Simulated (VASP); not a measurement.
# MnTlF3 (Pm-3m) in VASP: single point with LDA

Aim: the single point of MnTlF3 with LDA.

All numbers are computed with VASP 6.6.1; they aren't measurements. Logs are shortened: lines on timing, memory, paths and dates and some standing lists are left out, and cuts for length are marked.

## Step 1: The cell of the first run

Symmetry: Pm-3m, No. 221, cubic system. Conventional cell: a = 4.283 Å, b = 4.283 Å, c = 4.283 Å, α = 90.00°, β = 90.00°, γ = 90.00°. Mn (site symmetry m-3m) has 6 F at 2.14 Å within 2.8 Å. F (site symmetry 4/mmm) has 2 Mn at 2.14 Å within 2.8 Å. Tl (site symmetry m-3m) has 12 F at 3.03 Å and 8 Mn at 3.71 Å within 4.0 Å.

## Step 2: Single point, LDA, collinear spin, ferromagnetic start

INCAR

```
PREC     = Accurate       # precision mode
ENCUT    = 700            # plane-wave cutoff, eV
EDIFF    = 1E-6           # SCF threshold, eV
ISMEAR   = -1             # smearing method
SIGMA    = 0.1            # smearing width, eV
LREAL    = False          # projectors in reciprocal space
LASPH    = True           # aspherical terms in the spheres
NELM     = 200            # most SCF steps
ALGO     = Normal         # electronic algorithm
ISIF     = 2              # what is computed and relaxed
LWAVE    = False          # write WAVECAR
LCHARG   = True           # write CHGCAR
ISPIN    = 2              # spin polarisation
MAGMOM   = 5 0 0 0 0      # initial moments
LORBIT   = 11             # projections on sites
LMAXMIX  = 4              # l up to which the mixer works
LELF     = True           # ELF
LVHAR    = True         
NBANDS   = 36             # bands
GGA_COMPAT= False
```

KPOINTS

```
regular mesh
0
Gamma
  6 6 6
```

POSCAR

```
MnTlF3
1.0
    4.2832282900      0.0000000000      0.0000000000
    0.0000000000      4.2832282900      0.0000000000
    0.0000000000      0.0000000000      4.2832282900
Mn F Tl
1 3 1
Direct
    0.0000000000      0.0000000000      0.0000000000
    0.5000000000      0.0000000000      0.0000000000
    0.0000000000      0.5000000000      0.0000000000
    0.0000000000      0.0000000000      0.5000000000
    0.5000000000      0.5000000000      0.5000000000
```

Potentials or basis: VASP PAW LDA potentials, release 64 (Mn_sv, F, Tl_d).

On the command line:

```sh
cat potpaw_LDA.64/Mn_sv/POTCAR potpaw_LDA.64/F/POTCAR potpaw_LDA.64/Tl_d/POTCAR > POTCAR
mpirun -np 1 vasp_std > vasp.out
```

OUTCAR:

```text
PREC = Accurate
   ENCUT = 700
   EDIFF = 1E-6
   ISMEAR = -1
   LREAL = False
   LASPH = True
   NELM = 200
   ISIF = 2
   ISPIN = 2
   LORBIT = 11

 ion  position               nearest neighbor table
   1  0.000  0.000  0.000-   2 2.14   3 2.14   4 2.14   4 2.14   3 2.14   2 2.14
   2  0.500  0.000  0.000-   1 2.14   1 2.14
   3  0.000  0.500  0.000-   1 2.14   1 2.14
   4  0.000  0.000  0.500-   1 2.14   1 2.14
   5  0.500  0.500  0.500-

  LATTYP: Found a simple cubic cell.
 ALAT       =     4.2832282900

  Lattice vectors:

 A1 = (   4.2832282900,   0.0000000000,   0.0000000000)
 A2 = (   0.0000000000,   4.2832282900,   0.0000000000)
 A3 = (   0.0000000000,   0.0000000000,   4.2832282900)

Analysis of symmetry for initial positions (statically):
=====================================================================
 Subroutine PRICEL returns:
 Original cell was already a primitive cell.

 Routine SETGRP: Setting up the symmetry group for a
 simple cubic supercell.

 Subroutine GETGRP returns: Found 48 space group operations
 (whereof 48 operations were pure point group operations)
 out of a pool of 48 trial point group operations.

The static configuration has the point symmetry O_h .

Analysis of symmetry for dynamics (positions and initial velocities):
=====================================================================
 Subroutine PRICEL returns:
 Original cell was already a primitive cell.

 Routine SETGRP: Setting up the symmetry group for a
 simple cubic supercell.

 Subroutine GETGRP returns: Found 48 space group operations
 (whereof 48 operations were pure point group operations)
 out of a pool of 48 trial point group operations.

The dynamic configuration has the point symmetry O_h .

Analysis of structural, dynamic, and magnetic symmetry:
=====================================================================
 Subroutine PRICEL returns:
 Original cell was already a primitive cell.

 Routine SETGRP: Setting up the symmetry group for a
 simple cubic supercell.

 Subroutine GETGRP returns: Found 48 space group operations
 (whereof 48 operations were pure point group operations)
 out of a pool of 48 trial point group operations.

The overall configuration has the point symmetry O_h .

 Subroutine INISYM returns: Found 48 space group operations
 (whereof 48 operations are pure point group operations),
 and found     1 'primitive' translations

----------------------------------------------------------------------------------------

                                     Primitive cell

  volume of cell :      78.5803

  direct lattice vectors                    reciprocal lattice vectors
     4.283228290  0.000000000  0.000000000     0.233468761  0.000000000  0.000000000
     0.000000000  4.283228290  0.000000000     0.000000000  0.233468761  0.000000000
     0.000000000  0.000000000  4.283228290     0.000000000  0.000000000  0.233468761

  length of vectors
     4.283228290  4.283228290  4.283228290     0.233468761  0.233468761  0.233468761

  position of ions in fractional coordinates (direct lattice)
     0.000000000  0.000000000  0.000000000
     0.500000000  0.000000000  0.000000000
     0.000000000  0.500000000  0.000000000
     0.000000000  0.000000000  0.500000000
     0.500000000  0.500000000  0.500000000

  ion indices of the primitive-cell ions
   primitive index   ion index
                 1           1
                 2           2
                 3           3
                 4           4
                 5           5

----------------------------------------------------------------------------------------

 KPOINTS: regular mesh

Automatic generation of k-mesh.
 Grid dimensions read from file:
 generate k-points for:    6    6    6

 Generating k-lattice:

  Cartesian coordinates                     Fractional coordinates (reciprocal lattice)
     0.038911460  0.000000000  0.000000000     0.166666667  0.000000000  0.000000000
     0.000000000  0.038911460  0.000000000     0.000000000  0.166666667  0.000000000
     0.000000000  0.000000000  0.038911460     0.000000000  0.000000000  0.166666667

  Length of vectors
     0.038911460  0.038911460  0.038911460

  Shift w.r.t. Gamma in fractional coordinates (k-lattice)
     0.000000000  0.000000000  0.000000000

 Subroutine IBZKPT returns following result:
 ===========================================

 Found     20 irreducible k-points:

 Following reciprocal coordinates:
            Coordinates               Weight
  0.000000  0.000000  0.000000      1.000000
  0.166667  0.000000  0.000000      6.000000
  0.333333  0.000000  0.000000      6.000000
  0.500000  0.000000  0.000000      3.000000
  0.166667  0.166667  0.000000     12.000000
  0.333333  0.166667  0.000000     24.000000
[... 12 lines left out ...]
  0.500000  0.500000  0.333333      6.000000
  0.500000  0.500000  0.500000      1.000000
   k-points           NKPTS =     20   k-points in BZ     NKDIM =     20   number of bands    NBANDS=     36
   number of dos      NEDOS =    301   number of ions     NIONS =      5
   total plane-waves  NPLWV =  64000
   dimension x,y,z NGX =    40 NGY =   40 NGZ =   40
   dimension x,y,z NGXF=    80 NGYF=   80 NGZF=   80
   ions per type =               1   3   1
   NGX,Y,Z   is equivalent  to a cutoff of  15.53, 15.53, 15.53 a.u.
   NGXF,Y,Z  is equivalent  to a cutoff of  31.05, 31.05, 31.05 a.u.
 SYSTEM =  unknown system
   PREC   = accura    normal or accurate (medium, high low for compatibility)
   ISTART =      0    job   : 0-new  1-cont  2-samecut
   ICHARG =      2    charge: 1-file 2-atom 10-const
   ISPIN  =      2    spin polarized calculation?
   LNONCOLLINEAR =      F non collinear calculations
   LSORBIT =      F    spin-orbit coupling
   LASPH  =      T    aspherical Exc in radial PAW
   ENCUT  =  700.0 eV  51.45 Ry    7.17 a.u.   9.24  9.24  9.24*2*pi/ulx,y,z
   NELM   =    200;   NELMIN=  2; NELMDL= -5     # of ELM steps
   EDIFF  = 0.1E-05   stopping-criterion for ELM
   LREAL  =      F    real-space projection
   EDIFFG = 0.1E-04   stopping-criterion for IOM
   NSW    =      0    number of steps for IOM
   IBRION =     -1    ionic relax: 0-MD 1-quasi-New 2-CG
   NFREE  =      0    steps in history (QN), initial steepest desc. (CG)
   ISIF   =      2    stress and relaxation
   ISYM   =      2    0-nonsym 1-usesym 2-fastsym
   POTIM  = 0.5000    time-step for ionic-motion
   TEBEG  =    0.0;   TEEND  =   0.0 temperature during run
   PSTRESS=    0.0 pullay stress
   NELECT =      49.0000    total number of electrons
   NUPDOWN=      -1.0000    fix difference up-down
   EMIN   =  10.00;   EMAX   =-10.00  energy-range for DOS
   EFERMI =   0.00;   METHOD = LEGACY
   ISMEAR =    -1;   SIGMA  =   0.10  broadening in eV -4-tet -1-fermi 0-gaus
   EFERMI_NEDOS =   21; number of points for ismear=-14 and -15
   IALGO  =     38    algorithm
   IMIX   =      4    mixing-type and parameters
     AMIX     =   0.40;   BMIX     =  1.00
     AMIX_MAG =   1.60;   BMIX_MAG =  1.00
  volume/ion in A,a.u.               =      15.72       106.06
  Fermi-wavevector in a.u.,A,eV,Ry     =   1.398628  2.643024 26.615187  1.956161
  Thomas-Fermi vector in A             =   2.521768
   LORBIT       =     11    0 simple, 1 ext, 2 COOP (PROOUT), +10 PAW based schemes
   GGA     = CA    functional components
   LHFCALC =     F    Hartree Fock is set to
   AEXX    =    0.0000 exact exchange contribution
   IVDW    =     0    specifies the selected vdW correction
   LEPSILON=     F    determine dielectric tensor
   LRPA    =     F    only Hartree local field effects (RPA)
 spin polarized calculation
  energy-cutoff  :      700.00
  volume of cell :       78.58
 maximum number of plane-waves:      3362
 NGX is ok and might be reduce to    40

 number of electron      49.0000005 magnetization       4.9986609

 Free energy of the ion-electron system (eV)
  ---------------------------------------------------
  ext. energy  EPLUGINS =         0.00000000
  ---------------------------------------------------
  free energy    TOTEN  =       -29.60578909 eV

  energy without entropy =      -29.60491480  energy(sigma->0) =      -29.60535194

 E-fermi :   4.9127     XC(G=0): -10.5089

 val. band max:        4.4177393339   @ k =   0.5000   0.5000   0.3333
 cond. band min:       5.2398538448   @ k =   0.5000   0.0000   0.0000
 fundamental gap:      0.8221145109
 Fermi energy:         4.9127238034

 spin component 1

 k-point     1 :       0.0000    0.0000    0.0000
  band No.  band energies     occupation
      1     -76.0464      1.00000
      2     -45.2846      1.00000
      3     -45.2846      1.00000
      4     -45.2846      1.00000
      5     -19.3637      1.00000
      6     -18.9366      1.00000
[... 28 lines left out ...]
     35      16.8264      0.00000
     36      16.9620      0.00000

 k-point     2 :       0.1667    0.0000    0.0000
  band No.  band energies     occupation
      1     -76.0464      1.00000
      2     -45.2850      1.00000
      3     -45.2846      1.00000
      4     -45.2846      1.00000
      5     -19.3320      1.00000
      6     -18.9480      1.00000
[... 28 lines left out ...]
     35      15.4470      0.00000
     36      15.7046      0.00000
[... 661 lines left out ...]
     35      18.6098      0.00000
     36      19.2700      0.00000

 k-point    20 :       0.5000    0.5000    0.5000
  band No.  band energies     occupation
      1     -76.0464      1.00000
      2     -45.2864      1.00000
      3     -45.2864      1.00000
      4     -45.2864      1.00000
      5     -18.9918      1.00000
      6     -18.9918      1.00000
[... 28 lines left out ...]
     35      20.8153      0.00000
     36      20.8199      0.00000
 Fermi energy:         4.9127238034

 spin component 2

 k-point     1 :       0.0000    0.0000    0.0000
  band No.  band energies     occupation
      1     -71.3917      1.00000
      2     -40.7616      1.00000
      3     -40.7616      1.00000
      4     -40.7616      1.00000
      5     -19.1979      1.00000
      6     -18.7786      1.00000
[... 28 lines left out ...]
     35      17.5027      0.00000
     36      17.5384      0.00000

 k-point     2 :       0.1667    0.0000    0.0000
  band No.  band energies     occupation
      1     -71.3917      1.00000
      2     -40.7625      1.00000
      3     -40.7616      1.00000
      4     -40.7616      1.00000
      5     -19.1667      1.00000
      6     -18.7898      1.00000
[... 28 lines left out ...]
     35      16.1033      0.00000
     36      16.3167      0.00000
[... 661 lines left out ...]
     35      18.6663      0.00000
     36      19.4639      0.00000

 k-point    20 :       0.5000    0.5000    0.5000
  band No.  band energies     occupation
      1     -71.3916      1.00000
      2     -40.7649      1.00000
      3     -40.7649      1.00000
      4     -40.7649      1.00000
      5     -18.8329      1.00000
      6     -18.8329      1.00000
[... 28 lines left out ...]
     35      20.8506      0.00000
     36      20.8509      0.00000

------------------------ aborting loop because EDIFF is reached ----------------------------------------

  FORCE on cell =-STRESS in cart. coord.  units (eV):
  Direction    XX          YY          ZZ          XY          YZ          ZX
  --------------------------------------------------------------------------------------
  -------------------------------------------------------------------------------------
  Total       -3.5669407     -3.5669407     -3.5669407     -0.0000000      0.0000000      0.0000000
  in kB      -72.7265187    -72.7265187    -72.7265187     -0.0000000      0.0000000      0.0000000
  external PRESSURE =     -72.7265187 kB  Pullay stress =       0.0000000 kB

 VOLUME and BASIS-vectors are now :
 -----------------------------------------------------------------------------
  energy-cutoff  :      700.00
  volume of cell :       78.58
      direct lattice vectors                 reciprocal lattice vectors
     4.283228290  0.000000000  0.000000000     0.233468761  0.000000000  0.000000000
     0.000000000  4.283228290  0.000000000     0.000000000  0.233468761  0.000000000
     0.000000000  0.000000000  4.283228290     0.000000000  0.000000000  0.233468761

 POSITION                                       TOTAL-FORCE (eV/Angst)
 -----------------------------------------------------------------------------------
      0.00000      0.00000      0.00000         0.000000      0.000000      0.000000
      2.14161      0.00000      0.00000         0.000000      0.000000      0.000000
      0.00000      2.14161      0.00000         0.000000      0.000000      0.000000
      0.00000      0.00000      2.14161         0.000000      0.000000      0.000000
      2.14161      2.14161      2.14161         0.000000      0.000000      0.000000
 -----------------------------------------------------------------------------------
    total drift:                               -0.000000      0.000000     -0.000000

  FREE ENERGIE OF THE ION-ELECTRON SYSTEM (eV)
  ---------------------------------------------------
  free  energy   TOTEN  =       -29.6057890898 eV

  energy  without entropy=      -29.6049147993  energy(sigma->0) =      -29.60535194

 total charge

# of ion       s       p       d       tot
------------------------------------------
    1        2.093   6.002   4.661  12.756
    2        1.723   4.312   0.000   6.035
    3        1.723   4.312   0.000   6.035
    4        1.723   4.312   0.000   6.035
    5        1.317   0.083   9.666  11.067
--------------------------------------------------
tot          8.581  19.021  14.327  41.929

 magnetization (x)

# of ion       s       p       d       tot
------------------------------------------
    1        0.017   0.011   4.325   4.353
    2        0.006   0.062   0.000   0.069
    3        0.006   0.062   0.000   0.069
    4        0.006   0.062   0.000   0.069
    5       -0.001   0.001   0.000   0.000
--------------------------------------------------
tot          0.034   0.200   4.325   4.560
```

Run time: 4.4 min. Hardware: 1 thread of AMD EPYC 7R43 (Zen 3), shared host; peak memory 0.25 GiB.

What came out:

```
Free energy                                           : -29.6058 eV
Pressure                                              : -7.3 GPa
Band gap on the k mesh                                : 0.82 eV (least direct gap 1.75 eV)
Net moment                                            : 5.00 μB per cell
Site moments                                          : Mn +4.35; F +0.07; Tl +0.00 μB
Valence electrons inside the program's atomic spheres : Mn 12.76; F 6.04; Tl 11.07
```

Caveat: the cell stands under tension; spin-orbit coupling is left out, which moves the levels of the heavy elements; a cell with one magnetic atom can't hold antiferromagnetic order, which such compounds often take. A k mesh can miss the band edges.
